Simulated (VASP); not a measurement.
Input of a VASP 6.6.1 run:

The input INCAR:

```
  PREC = Accurate
  ENCUT = 520
  EDIFF = 1E-6
  ISMEAR = -1
  SIGMA = 0.1
  LREAL = False
  LASPH = True
  NELM = 80
  ALGO = Normal
  ISIF = 2
  LWAVE = False
  LCHARG = False
  GGA = PE
  NBANDS = 14
```

Contents of KPOINTS:

```
regular mesh
0
Gamma
  13 13 13
```

POSCAR

```
Br
1.0
   -2.7842533495      2.7842533495      1.7989277652
    2.7842533495     -2.7842533495      1.7989277652
    2.7842533495      2.7842533495     -1.7989277652
Br
2
Direct
   -0.3750000000     -0.1250000000     -0.2500000000
    0.3750000000      0.1250000000      0.2500000000
```

Potentials or basis: VASP PAW PBE potentials, release 64 (Br).

Run with:

```console
$ cat potpaw_PBE.64/Br/POTCAR > POTCAR
$ mpirun -np 1 vasp_std > vasp.out
```

(1) Estimate the band gap on the k mesh.

(2) Predict the pressure.

Answers

(1) zero (bands 7 and 8 overlap by 1.84 eV).

(2) 3.3 GPa.

Caveat: the cell stands under pressure.

Timing: the PBE single point behind this (2 atoms in its input) took 41 s of wall time on one MPI rank of Intel Xeon 8481C. The host was shared, so the time is rough.
